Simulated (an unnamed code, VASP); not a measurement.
**One calculation of H3WCl4, two programs**

The input INCAR:

```
PREC = Accurate ; ENCUT = 520
EDIFF = 1E-6 ; ISMEAR = 0
SIGMA = 0.2 ; LREAL = False
LASPH = True ; NELM = 60
ALGO = Fast ; ISIF = 2
LWAVE = False ; LCHARG = False
GGA = PE ; NBANDS = 32
```

Contents of KPOINTS:

```
Automatic mesh
0
Gamma
  6 6 6
```

The input POSCAR:

```
H3WCl4
1.0
    4.8933913295      2.8252008013      2.4237672150
   -4.8933913295      2.8252008013      2.4237672150
    0.0000000000     -5.6504016027      2.4237672150
H W Cl
3 1 4
Direct
    0.0030645452      0.7500450696      0.6646598825
    0.7500450696      0.6646598825      0.0030645452
    0.6646598825      0.0030645452      0.7500450696
    0.7811537774      0.7811537774      0.7811537774
    0.0833139497      0.0833139497      0.0833139497
    0.7243443295      0.3583361376      0.6350823385
    0.3583361376      0.6350823385      0.7243443295
    0.6350823385      0.7243443295      0.3583361376
```

Input for the unnamed code:

```yaml
crystal:
  lattice:
    - [4.8933913295, 2.8252008013, 2.423767215]
    - [-4.8933913295, 2.8252008013, 2.423767215]
    - [0.0, -5.6504016027, 2.423767215]
  atoms:
    - { symbol: H, position: [0.0030645452, 0.7500450696, 0.6646598825] }
    - { symbol: H, position: [0.7500450696, 0.6646598825, 0.0030645452] }
    - { symbol: H, position: [0.6646598825, 0.0030645452, 0.7500450696] }
    - { symbol: W, position: [0.7811537774, 0.7811537774, 0.7811537774] }
    - { symbol: Cl, position: [0.0833139497, 0.0833139497, 0.0833139497] }
    - { symbol: Cl, position: [0.7243443295, 0.3583361376, 0.6350823385] }
    - { symbol: Cl, position: [0.3583361376, 0.6350823385, 0.7243443295] }
    - { symbol: Cl, position: [0.6350823385, 0.7243443295, 0.3583361376] }
basis:
  ecutwfc: 420
kpoints:
  mp_grid: { grid: [6, 6, 6] }
hamiltonian:
  xc: pbe
scf:
  occupations: { method: gaussian, width: 0.2 }
  lower_state_search: "off"
output:
  forces: true
  stress: true
  eigenvalues: true
```

Alike in both runs: task single point; functional PBE; k mesh 6 × 6 × 6; occupations gaussian, width 0.2 eV; no spin polarisation.

|  | VASP | unnamed code |
| --- | --- | --- |
| version | VASP 6.6.1 | unnamed code |
| potentials or method | VASP PAW PBE potentials, release 64 (H, W_sv, Cl) | scalar-relativistic, plane waves, PAW |
| plane-wave cutoff (eV) | 520 | 420 |
| valence electrons in the cell | 45 | 45 |

The unnamed code gave:

| Property | Result |
| --- | --- |
| gap on the k mesh at the Fermi level (eV) | none |
| pressure (GPa) | 0.0 |
| rms of the force components (eV/Å) | 0.007 |

Task: Which values does VASP return?

Result: gap on the k mesh at the Fermi level (eV): none; pressure (GPa): 0.0; rms of the force components (eV/Å): 0.005.

Atom by atom the forces differ by 0.004 eV/Å (rms over components). A gap of «none» marks a metal or a gap that the smearing closes. With one functional, cell and mesh, what is left measures potentials, basis and numerics.

Spin-orbit coupling is off throughout.

Time and hardware:

- unnamed code: 17 s of wall time on 1 thread of an Intel Xeon Platinum 8375C (Ice Lake), started by `dft run input.yaml --threads 1 --pin off --max-ram 2560MiB --backend cpu --events-out ev --progress --plain --runs-dir out`.

Each run was timed once on a shared host, so it is rough. A run may also have computed things that aren't shown. The unnamed code was a development build. These times show the scale of the cost.
